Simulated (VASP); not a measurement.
# Ni (Fm-3m) in VASP: notebook, part 2 of 2

VASP 6.6.1. The steps go on from the part before.

## 3. Relaxation of cell and atoms, PBEsol

This run uses another cell than the first one, of 9.91 Å³/atom, 0.961 times its volume.

Input file INCAR:

```
SYSTEM = Ni
PREC     = Accurate       ! precision mode
ENCUT    = 600            ! plane-wave cutoff, eV
EDIFF    = 1E-7           ! SCF threshold, eV
ISMEAR   = 1              ! smearing method
SIGMA    = 0.0173         ! smearing width, eV
LREAL    = .FALSE.        ! projectors in reciprocal space
LASPH    = .TRUE.         ! aspherical terms in the spheres
NELM     = 120            ! most SCF steps
ALGO     = Normal         ! electronic algorithm
ISIF     = 3              ! what is computed and relaxed
LWAVE    = .FALSE.        ! write WAVECAR
LCHARG   = .FALSE.        ! write CHGCAR
GGA      = PS             ! functional
IBRION   = 2              ! ionic algorithm
NSW      = 60             ! ionic steps
EDIFFG   = -0.01          ! ionic threshold
GGA_COMPAT= .FALSE.      
NELMIN   = 4
```

Input file KPOINTS:

```
regular mesh
0
G
  14 14 14
  0 0 0
```

Input file POSCAR:

```
Ni
1.0
    0.0000000000      1.7047240000      1.7047240000
    1.7047240000      0.0000000000      1.7047240000
    1.7047240000      1.7047240000      0.0000000000
Ni
1
Direct
    0.0000000000      0.0000000000      0.0000000000
```

Potentials or basis: VASP PAW PBE potentials, release 64 (Ni).

Started as:

```bash
$ cat potpaw_PBE.64/Ni/POTCAR > POTCAR
$ mpirun -np 1 vasp_std > vasp.out
```

OUTCAR:

```text
SYSTEM = Ni
   PREC = Accurate
   ENCUT = 600
   EDIFF = 1E-7
   ISMEAR = 1
   LREAL = .FALSE.
   LASPH = .TRUE.
   NELM = 120
   ISIF = 3
   GGA = PS
   IBRION = 2
   NSW = 60
   EDIFFG = -0.01
   NELMIN = 4

 ion  position               nearest neighbor table
   1  0.000  0.000  0.000-

  LATTYP: Found a face centered cubic cell.
 ALAT       =     3.4094480000

  Lattice vectors:

 A1 = (   0.0000000000,   1.7047240000,   1.7047240000)
 A2 = (   1.7047240000,   0.0000000000,   1.7047240000)
 A3 = (   1.7047240000,   1.7047240000,   0.0000000000)

Analysis of symmetry for initial positions (statically):
=====================================================================
 Subroutine PRICEL returns:
 Original cell was already a primitive cell.

 Routine SETGRP: Setting up the symmetry group for a
 face centered cubic supercell.

 Subroutine GETGRP returns: Found 48 space group operations
 (whereof 48 operations were pure point group operations)
 out of a pool of 48 trial point group operations.

The static configuration has the point symmetry O_h .

Analysis of symmetry for dynamics (positions and initial velocities):
=====================================================================
 Subroutine PRICEL returns:
 Original cell was already a primitive cell.

 Routine SETGRP: Setting up the symmetry group for a
 face centered cubic supercell.

 Subroutine GETGRP returns: Found 48 space group operations
 (whereof 48 operations were pure point group operations)
 out of a pool of 48 trial point group operations.

The dynamic configuration has the point symmetry O_h .

 Subroutine INISYM returns: Found 48 space group operations
 (whereof 48 operations are pure point group operations),
 and found     1 'primitive' translations

----------------------------------------------------------------------------------------

                                     Primitive cell

  volume of cell :       9.9081

  direct lattice vectors                    reciprocal lattice vectors
[... 92 lines left out ...]
   ISYM   =      2    0-nonsym 1-usesym 2-fastsym
   POTIM  = 0.5000    time-step for ionic-motion
   TEBEG  =    0.0;   TEEND  =   0.0 temperature during run
   PSTRESS=    0.0 pullay stress
   NELECT =      10.0000    total number of electrons
   NUPDOWN=      -1.0000    fix difference up-down
   EMIN   =  10.00;   EMAX   =-10.00  energy-range for DOS
   EFERMI =   0.00;   METHOD = LEGACY
   ISMEAR =     1;   SIGMA  =   0.02  broadening in eV -4-tet -1-fermi 0-gaus
   EFERMI_NEDOS =   21; number of points for ismear=-14 and -15
   IALGO  =     38    algorithm
   IMIX   =      4    mixing-type and parameters
     AMIX     =   0.40;   BMIX     =  1.00
     AMIX_MAG =   1.60;   BMIX_MAG =  1.00
  volume/ion in A,a.u.               =       9.91        66.86
  Fermi-wavevector in a.u.,A,eV,Ry     =   1.642142  3.103199 36.689891  2.696631
  Thomas-Fermi vector in A             =   2.732494
   LORBIT       =      0    0 simple, 1 ext, 2 COOP (PROOUT), +10 PAW based schemes
   GGA     = PS    functional components
   LHFCALC =     F    Hartree Fock is set to
   AEXX    =    0.0000 exact exchange contribution
   IVDW    =     0    specifies the selected vdW correction
   LEPSILON=     F    determine dielectric tensor
   LRPA    =     F    only Hartree local field effects (RPA)
 conjugate gradient relaxation of ions
 non-spin polarized calculation
 Methfessel and Paxton  Order N= 1 SIGMA  =   0.02
  energy-cutoff  :      600.00
  volume of cell :        9.91
 maximum number of plane-waves:       342
   NGX =  9   NGY =  9   NGZ =  9

--------------------------------------- Ionic step        1  -------------------------------------------

 number of electron      10.0000000 magnetization

 number of electron       9.9999997 magnetization

 Free energy of the ion-electron system (eV)
  ---------------------------------------------------
  ext. energy  EPLUGINS =         0.00000000
  ---------------------------------------------------
  free energy    TOTEN  =        -6.06860675 eV

  energy without entropy =       -6.06856910  energy(sigma->0) =       -6.06859420

 E-fermi :  10.3646     XC(G=0): -14.0010

 val. band max:       10.3633781973   @ k =   0.4286   0.1429   0.0000
 cond. band min:      10.3724306218   @ k =  -0.2143   0.1429   0.0000
 fundamental gap:      0.0090524245
 Fermi energy:        10.3645876654

 k-point     1 :       0.0000    0.0000    0.0000
  band No.  band energies     occupation
      1       0.8390      2.00000
      2       8.2532      2.00000
      3       8.2532      2.00000
      4       8.2532      2.00000
      5       9.5404      2.00000
      6       9.5404      2.00000
      7      35.0094      0.00000
      8      39.6415      0.00000
      9      39.6415      0.00000
[... 345 lines left out ...]
--------------------------------------- Ionic step        3  -------------------------------------------

 number of electron       9.9999993 magnetization

 Free energy of the ion-electron system (eV)
  ---------------------------------------------------
  ext. energy  EPLUGINS =         0.00000000
  ---------------------------------------------------
  free energy    TOTEN  =        -6.08088861 eV

  energy without entropy =       -6.08086340  energy(sigma->0) =       -6.08088020

 E-fermi :   9.7438     XC(G=0): -13.7556

 val. band max:        9.7424765351   @ k =   0.4286   0.1429   0.0000
 cond. band min:       9.7515383052   @ k =  -0.2143   0.1429   0.0000
 fundamental gap:      0.0090617701
 Fermi energy:         9.7437966180

 k-point     1 :       0.0000    0.0000    0.0000
  band No.  band energies     occupation
      1       0.5182      2.00000
      2       7.7562      2.00000
      3       7.7562      2.00000
      4       7.7562      2.00000
      5       8.9687      2.00000
      6       8.9687      2.00000
      7      34.0556      0.00000
      8      38.3699      0.00000
      9      38.3699      0.00000
[... 304 lines left out ...]
  FREE ENERGIE OF THE ION-ELECTRON SYSTEM (eV)
  ---------------------------------------------------
  free  energy   TOTEN  =        -6.0808886061 eV

  energy  without entropy=       -6.0808633963  energy(sigma->0) =       -6.08088020

 reached required accuracy - stopping structural energy minimisation
```

OSZICAR:

```text
N       E                     dE             d eps       ncg     rms          rms(c)
[... 25 lines left out ...]
DAV:   2    -0.621435547784E+01    0.31021E+00   -0.64377E+00  1951   0.405E+01    0.255E+00
DAV:   3    -0.609169183011E+01    0.12266E+00   -0.95333E-01  1938   0.155E+01    0.744E-01
DAV:   4    -0.608119542133E+01    0.10496E-01   -0.12908E-02  2322   0.934E-01    0.181E-01
DAV:   5    -0.608089471828E+01    0.30070E-03   -0.10690E-03  2357   0.346E-01    0.795E-02
DAV:   6    -0.608089063684E+01    0.40814E-05   -0.10961E-05  2367   0.444E-02    0.136E-02
DAV:   7    -0.608088848290E+01    0.21539E-05   -0.15668E-06  2229   0.154E-02    0.265E-03
DAV:   8    -0.608088860008E+01   -0.11718E-06   -0.35698E-08  1006   0.214E-03    0.352E-04
DAV:   9    -0.608088860608E+01   -0.60063E-08   -0.33542E-09   942   0.662E-04
   3 F= -.60808886E+01 E0= -.60808802E+01  d E =-.122819E-01
```

It took 22 s on 1 thread of Intel Xeon Platinum 8488C (Sapphire Rapids), shared host; peak memory 0.14 GiB.

Results:

```yaml
Free_energy: -6.0809 eV
Relaxed_volume: 10.31 Å³/atom
Relaxed_cell: a = 2.443 Å, b = 2.443 Å, c = 2.443 Å, α = 60.00°, β = 60.00°, γ = 60.00°
Space_group_after_relaxing_to_0.05_Å: Fm-3m (No. 225)
Energy_gained_by_relaxing: 12.3 meV/atom
Ionic_steps: 3
Pressure_after_relaxing: -0.1 GPa
Band_gap_on_the_k_mesh: zero (band 5 reaches 9.95 eV, above the bottom of band 6 at 8.92 eV)
```

The path:
| step | energy change (eV) | largest force (eV/Å) | pressure (GPa) | volume (Å³) |
| --- | --- | --- | --- | --- |
| 1 | 0.0000 | 0.0000 | 10.21 | 9.91 |
| 2 | 0.0057 | 0.0000 | -10.32 | 10.84 |
| 3 | -0.0123 | 0.0000 | -0.09 | 10.31 |

Final structure:
```xyz
1
Lattice="0.0000 1.7277 1.7277 1.7277 0.0000 1.7277 1.7277 1.7277 0.0000" Properties=species:S:1:pos:R:3 pbc="T T T"
Ni    0.0000    0.0000    0.0000
```

Levels at points of the mesh, in eV from the Fermi level:
```tsv
k point	band 3	band 4	band 5	band 6	band 7	band 8
(0.00, 0.00, 0.00)	-1.99	-1.99	-0.78	-0.78	24.31	28.63
(0.50, 0.00, 0.00)	-2.03	-0.24	0.01	0.01	6.46	22.78
(0.50, 0.50, 0.00)	0.01	0.21	0.21	2.64	10.03	15.50
```

Caveat: the PAW data sets were made with another functional, which shifts forces and pressure a little; the run has no spin polarisation. Spin polarisation is off, so any magnetic state and its effect on volume and gap are missing.
